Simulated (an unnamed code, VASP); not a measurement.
## In: VASP beside the unnamed code

```
In
1.0
    -1.79922    1.79922    2.25064
     1.79922   -1.79922    2.25064
     1.79922    1.79922   -2.25064
In
1
Direct
  0.00000 0.00000 0.00000
```

Alike in both runs: task single point; functional PBE; k mesh 20 × 20 × 20; occupations gaussian, width 0.15 eV; no spin polarisation.

|  | VASP | unnamed code |
| --- | --- | --- |
| version | VASP 6.6.1 | unnamed code |
| potentials or method | VASP PAW PBE potentials, release 64 (In_d) | scalar-relativistic, plane waves, PAW |
| plane-wave cutoff (eV) | 520 | 420 |
| valence electrons in the cell | 13 | 13 |

|  | VASP | unnamed code | unnamed code less VASP |
| --- | --- | --- | --- |
| gap on the k mesh at the Fermi level (eV) | none | none | - |
| pressure (GPa) | -1.8 | -1.7 | +0.07 |
| traceless stress, the component that is largest in VASP (GPa) | 0.38 | 0.38 | +0.001 |

A gap of «none» marks a metal or a gap that the smearing closes.

Cost of the runs:

|  | VASP | unnamed code |
| --- | --- | --- |
| wall time | not given | 11 s |
| run on | 1 core | 1 thread |
| processor | Intel Xeon Platinum 8488C (Sapphire Rapids) | Arm Neoverse V1 |
| launch command | `mpirun -np 1 vasp_std > vasp.out` | `dft run input.yaml --threads 1 --pin off --max-ram 2048MiB --backend cpu --events-out ev --progress --plain --runs-dir out` |

Each time is that of a single run on a shared host, so it is rough. A run may also have computed things that aren't shown. The unnamed code was a development build. These times show the scale of the cost.
